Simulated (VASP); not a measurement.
# Te2Mo in VASP: single point with PBEsol+D3(BJ)

Aim: the single point of Te2Mo with PBEsol+D3(BJ).

Everything below comes from runs of VASP 6.6.1. Logs are shortened: lines on timing, memory, paths and dates and some standing lists are left out, and cuts for length are marked.

### 1 The cell of the first run

The cell holds a slab with vacuum, 3 atoms: a = 3.570 Å, b = 3.570 Å, c = 24.700 Å, α = 90.00°, β = 90.00°, γ = 120.00°.

### 2 Single point, PBEsol+D3(BJ)

INCAR

```
SYSTEM = Te2Mo
PREC     = Accurate       ! precision mode
ENCUT    = 400            ! plane-wave cutoff, eV
EDIFF    = 1E-6           ! SCF threshold, eV
ISMEAR   = 0              ! smearing method
SIGMA    = 0.04           ! smearing width, eV
LREAL    = .FALSE.        ! projectors in reciprocal space
LASPH    = .TRUE.         ! aspherical terms in the spheres
NELM     = 120            ! most SCF steps
ALGO     = Normal         ! electronic algorithm
ISIF     = 2              ! what is computed and relaxed
LWAVE    = .FALSE.        ! write WAVECAR
LCHARG   = .FALSE.        ! write CHGCAR
LDIPOL   = .TRUE.       
IDIPOL   = 3            
DIPOL    = 0.5 0.5 0.383
GGA      = PS             ! functional
IVDW     = 12             ! dispersion correction
NBANDS   = 20             ! bands
GGA_COMPAT= .FALSE.      
NELMDL   = -8
```

KPOINTS

```
Automatic mesh
0
G
  12 12 1
  0 0 0
```

POSCAR

```
Te2Mo
1.0
    3.5697200670      0.0000000000      0.0000000000
   -1.7848600335      3.0914682624      0.0000000000
    0.0000000000      0.0000000000     24.7000000000
Te Mo
2 1
Direct
    0.6666666667      0.3333333333      0.3115238350
    0.6666666667      0.3333333333      0.4545181114
    0.3333333333      0.6666666667      0.3830622642
```

Potentials or basis: VASP PAW PBE potentials, release 64 (Te, Mo_sv).

Run with:

```bash
> cat potpaw_PBE.64/Te/POTCAR potpaw_PBE.64/Mo_sv/POTCAR > POTCAR
> mpirun -np 1 vasp_std > vasp.out
```

OUTCAR:

```text
SYSTEM = Te2Mo
   PREC = Accurate
   ENCUT = 400
   EDIFF = 1E-6
   ISMEAR = 0
   LREAL = .FALSE.
   LASPH = .TRUE.
   NELM = 120
   ISIF = 2
   GGA = PS
   IVDW = 12
   NELMDL = -8
 IVDW          = 12

 ion  position               nearest neighbor table
   1  0.667  0.333  0.312-   3 2.71   3 2.71   3 2.71   2 3.53
   2  0.667  0.333  0.455-   3 2.71   3 2.71   3 2.71   1 3.53
   3  0.333  0.667  0.383-   2 2.71   2 2.71   2 2.71   1 2.71   1 2.71   1 2.71

  LATTYP: Found a hexagonal cell.
 ALAT       =     3.5697200670
 C/A-ratio  =     6.9193100681

  Lattice vectors:

 A1 = (   3.5697200670,   0.0000000000,   0.0000000000)
 A2 = (  -1.7848600335,   3.0914682624,   0.0000000000)
 A3 = (   0.0000000000,   0.0000000000,  24.7000000000)

Analysis of symmetry for initial positions (statically):
=====================================================================
 Subroutine PRICEL returns:
 Original cell was already a primitive cell.

 Routine SETGRP: Setting up the symmetry group for a
 hexagonal supercell.

 Subroutine GETGRP returns: Found  6 space group operations
 (whereof  6 operations were pure point group operations)
 out of a pool of 24 trial point group operations.

The static configuration has the point symmetry C_3v.

Analysis of symmetry for dynamics (positions and initial velocities):
=====================================================================
 Subroutine PRICEL returns:
 Original cell was already a primitive cell.

 Routine SETGRP: Setting up the symmetry group for a
 hexagonal supercell.

 Subroutine GETGRP returns: Found  6 space group operations
 (whereof  6 operations were pure point group operations)
 out of a pool of 24 trial point group operations.

The dynamic configuration has the point symmetry C_3v.

 Subroutine INISYM returns: Found  6 space group operations
 (whereof  6 operations are pure point group operations),
 and found     1 'primitive' translations

----------------------------------------------------------------------------------------

                                     Primitive cell

  volume of cell :     272.5812

  direct lattice vectors                    reciprocal lattice vectors
     3.569720067  0.000000000  0.000000000     0.280134011  0.161735447  0.000000000
    -1.784860033  3.091468262  0.000000000     0.000000000  0.323470893  0.000000000
     0.000000000  0.000000000 24.700000000     0.000000000  0.000000000  0.040485830

  length of vectors
     3.569720067  3.569720067 24.700000000     0.323470893  0.323470893  0.040485830

  position of ions in fractional coordinates (direct lattice)
     0.666666667  0.333333333  0.311523835
     0.666666667  0.333333333  0.454518111
     0.333333333  0.666666667  0.383062264

  ion indices of the primitive-cell ions
   primitive index   ion index
                 1           1
                 2           2
                 3           3

----------------------------------------------------------------------------------------

 KPOINTS: Automatic mesh

Automatic generation of k-mesh.
 Grid dimensions read from file:
 generate k-points for:   12   12    1

 Generating k-lattice:

  Cartesian coordinates                     Fractional coordinates (reciprocal lattice)
     0.023344501  0.013477954  0.000000000     0.083333333 -0.000000000  0.000000000
     0.000000000  0.026955908  0.000000000     0.000000000  0.083333333  0.000000000
     0.000000000  0.000000000  0.040485830     0.000000000  0.000000000  1.000000000

  Length of vectors
     0.026955908  0.026955908  0.040485830

  Shift w.r.t. Gamma in fractional coordinates (k-lattice)
     0.000000000  0.000000000  0.000000000

 Subroutine IBZKPT returns following result:
 ===========================================

 Found     19 irreducible k-points:

 Following reciprocal coordinates:
            Coordinates               Weight
  0.000000  0.000000  0.000000      1.000000
  0.083333  0.000000  0.000000      6.000000
  0.166667  0.000000  0.000000      6.000000
  0.250000 -0.000000  0.000000      6.000000
  0.333333 -0.000000  0.000000      6.000000
  0.416667 -0.000000  0.000000      6.000000
[... 11 lines left out ...]
  0.333333  0.250000  0.000000     12.000000
  0.333333  0.333333  0.000000      2.000000
   k-points           NKPTS =     19   k-points in BZ     NKDIM =     19   number of bands    NBANDS=     20
   number of dos      NEDOS =    301   number of ions     NIONS =      3
   total plane-waves  NPLWV =  93312
   dimension x,y,z NGX =    24 NGY =   24 NGZ =  162
   dimension x,y,z NGXF=    48 NGYF=   48 NGZF=  324
   ions per type =               2   1
   NGX,Y,Z   is equivalent  to a cutoff of  11.18, 11.18, 10.90 a.u.
   NGXF,Y,Z  is equivalent  to a cutoff of  22.35, 22.35, 21.81 a.u.
 SYSTEM =  Te2Mo
   PREC   = accura    normal or accurate (medium, high low for compatibility)
   ISTART =      0    job   : 0-new  1-cont  2-samecut
   ICHARG =      2    charge: 1-file 2-atom 10-const
   ISPIN  =      1    spin polarized calculation?
   LNONCOLLINEAR =      F non collinear calculations
   LSORBIT =      F    spin-orbit coupling
   LASPH  =      T    aspherical Exc in radial PAW
   ENCUT  =  400.0 eV  29.40 Ry    5.42 a.u.   5.82  5.82 40.28*2*pi/ulx,y,z
   NELM   =    120;   NELMIN=  2; NELMDL= -8     # of ELM steps
   EDIFF  = 0.1E-05   stopping-criterion for ELM
   LREAL  =      F    real-space projection
   EDIFFG = 0.1E-04   stopping-criterion for IOM
   NSW    =      0    number of steps for IOM
   IBRION =     -1    ionic relax: 0-MD 1-quasi-New 2-CG
   NFREE  =      0    steps in history (QN), initial steepest desc. (CG)
   ISIF   =      2    stress and relaxation
   ISYM   =      2    0-nonsym 1-usesym 2-fastsym
   POTIM  = 0.5000    time-step for ionic-motion
   TEBEG  =    0.0;   TEEND  =   0.0 temperature during run
   PSTRESS=    0.0 pullay stress
   NELECT =      26.0000    total number of electrons
   NUPDOWN=      -1.0000    fix difference up-down
   EMIN   =  10.00;   EMAX   =-10.00  energy-range for DOS
   EFERMI =   0.00;   METHOD = LEGACY
   ISMEAR =     0;   SIGMA  =   0.04  broadening in eV -4-tet -1-fermi 0-gaus
   EFERMI_NEDOS =   21; number of points for ismear=-14 and -15
   IALGO  =     38    algorithm
   IMIX   =      4    mixing-type and parameters
     AMIX     =   0.40;   BMIX     =  1.00
     AMIX_MAG =   1.60;   BMIX_MAG =  1.00
  volume/ion in A,a.u.               =      90.86       613.16
  Fermi-wavevector in a.u.,A,eV,Ry     =   0.747998  1.413512  7.612481  0.559502
  Thomas-Fermi vector in A             =   1.844184
   LORBIT       =      0    0 simple, 1 ext, 2 COOP (PROOUT), +10 PAW based schemes
   GGA     = PS    functional components
   LHFCALC =     F    Hartree Fock is set to
   AEXX    =    0.0000 exact exchange contribution
   IVDW    =    12    specifies the selected vdW correction
   LEPSILON=     F    determine dielectric tensor
   LRPA    =     F    only Hartree local field effects (RPA)
 non-spin polarized calculation
 Gauss-broadening in eV      SIGMA  =   0.04
  energy-cutoff  :      400.00
  volume of cell :      272.58
 maximum number of plane-waves:      4980
 NGX is ok and might be reduce to    24
   NGX = 11   NGY = 11   NGZ = 81

 dipolmoment           0.000000      0.000000     -0.000000 electrons x Angstroem

 number of electron      25.9999998 magnetization

 dipolmoment           0.000000      0.000000      0.000182 electrons x Angstroem

 Free energy of the ion-electron system (eV)
  ---------------------------------------------------
  ext. energy  EPLUGINS =         0.00000000
  ---------------------------------------------------
  free energy    TOTEN  =       -19.57717250 eV

  energy without entropy =      -19.57717250  energy(sigma->0) =      -19.57717250

 E-fermi :  -1.3088     XC(G=0):  -3.3699

 val. band max:       -1.5211927074   @ k =   0.3333   0.3333   0.0000
 cond. band min:      -0.5185989778   @ k =   0.3333   0.3333   0.0000
 fundamental gap:      1.0025937296
 Fermi energy:        -1.3087715392

 k-point     1 :       0.0000    0.0000    0.0000
  band No.  band energies     occupation
      1     -62.0597      2.00000
      2     -36.2323      2.00000
      3     -36.1484      2.00000
      4     -36.1484      2.00000
      5     -14.0688      2.00000
      6     -13.0167      2.00000
[... 12 lines left out ...]
     19       3.2139      0.00000
     20       3.6855      0.00000

 k-point     2 :       0.0833    0.0000    0.0000
  band No.  band energies     occupation
      1     -62.0591      2.00000
      2     -36.2305      2.00000
      3     -36.1561      2.00000
      4     -36.1501      2.00000
      5     -13.9760      2.00000
      6     -12.9548      2.00000
[... 12 lines left out ...]
     19       3.3275      0.00000
     20       3.8143      0.00000

 k-point     3 :       0.1667    0.0000    0.0000
  band No.  band energies     occupation
      1     -62.0576      2.00000
      2     -36.2258      2.00000
      3     -36.1771      2.00000
      4     -36.1550      2.00000
      5     -13.7072      2.00000
      6     -12.7760      2.00000
[... 12 lines left out ...]
     19       3.6553      0.00000
     20       4.1387      0.00000

 k-point     4 :       0.2500   -0.0000    0.0000
  band No.  band energies     occupation
      1     -62.0556      2.00000
      2     -36.2193      2.00000
      3     -36.2059      2.00000
      4     -36.1617      2.00000
      5     -13.2941      2.00000
      6     -12.5032      2.00000
[... 314 lines left out ...]
 k-point    18 :       0.3333    0.2500    0.0000
  band No.  band energies     occupation
      1     -62.0507      2.00000
      2     -36.2435      2.00000
      3     -36.2071      2.00000
      4     -36.2038      2.00000
      5     -11.9846      2.00000
      6     -11.6522      2.00000
[... 12 lines left out ...]
     19       4.4736      0.00000
     20       5.7299      0.00000

 k-point    19 :       0.3333    0.3333    0.0000
  band No.  band energies     occupation
      1     -62.0504      2.00000
      2     -36.2362      2.00000
      3     -36.2192      2.00000
      4     -36.2030      2.00000
      5     -11.8956      2.00000
      6     -11.5916      2.00000
[... 12 lines left out ...]
     19       3.7576      0.00000
     20       5.9514      0.00000

------------------------ aborting loop because EDIFF is reached ----------------------------------------

 vacuum level on the upper side and lower side of the slab       (xc-potential included)        -0.007        -0.010

 Edisp (eV)   -1.01049

 E8    (eV) :    -0.7150

  FORCE on cell =-STRESS in cart. coord.  units (eV):
  Direction    XX          YY          ZZ          XY          YZ          ZX
  --------------------------------------------------------------------------------------
  -------------------------------------------------------------------------------------
  Total      -2.52131    -2.52131     0.12037     0.00000     0.00000     0.00000
  in kB     -14.81973   -14.81973     0.70750     0.00000     0.00000     0.00000
  external pressure =       -9.64 kB  Pullay stress =        0.00 kB

 VOLUME and BASIS-vectors are now :
 -----------------------------------------------------------------------------
  energy-cutoff  :      400.00
  volume of cell :      272.58
      direct lattice vectors                 reciprocal lattice vectors
     3.569720067  0.000000000  0.000000000     0.280134011  0.161735447  0.000000000
    -1.784860033  3.091468262  0.000000000     0.000000000  0.323470893  0.000000000
     0.000000000  0.000000000 24.700000000     0.000000000  0.000000000  0.040485830

 POSITION                                       TOTAL-FORCE (eV/Angst)
 -----------------------------------------------------------------------------------
      1.78486      1.03049      7.69464         0.000000     -0.000000     -0.052875
      1.78486      1.03049     11.22660         0.000000     -0.000000      0.075892
     -0.00000      2.06098      9.46164        -0.000000      0.000000     -0.023017
 -----------------------------------------------------------------------------------
    total drift:                                0.000001     -0.000000     -0.000257

  FREE ENERGIE OF THE ION-ELECTRON SYSTEM (eV)
  ---------------------------------------------------
  free  energy   TOTEN  =       -20.5876666365 eV

  energy  without entropy=      -20.5876666365  energy(sigma->0) =      -20.58766664

 vacuum level on the upper side and lower side of the slab         3.527         3.525
```

Wall time 2.3 min (1 thread of Intel Xeon (Emerald Rapids), shared host); peak memory 0.31 GiB.

What came out:

```yaml
Free_energy: -20.5877 eV
Largest_force: 0.076 eV/Å
Band_gap_on_the_k_mesh: 1.00 eV
Dispersion_energy_per_atom: -0.337 eV
```

Forces in eV/Å, atoms in the order of the input:
```
Te   0.000  0.000 -0.053
Te   0.000  0.000  0.076
Mo   0.000  0.000 -0.023
```

Levels at points of the mesh, in eV from the valence-band top:
```tsv
k point	band 10	band 11	band 12	band 13	band 14	band 15	band 16	band 17
(0.00, 0.00, 0.00)	-1.49	-0.94	-0.94	-0.29	3.09	3.09	3.42	3.42
(0.50, 0.00, 0.00)	-2.33	-1.44	-0.69	-0.38	1.38	1.74	3.39	3.82
```

Caveat: the PAW data sets were made with another functional, which shifts forces and pressure a little; spin-orbit coupling is left out, which moves the levels of the heavy elements.
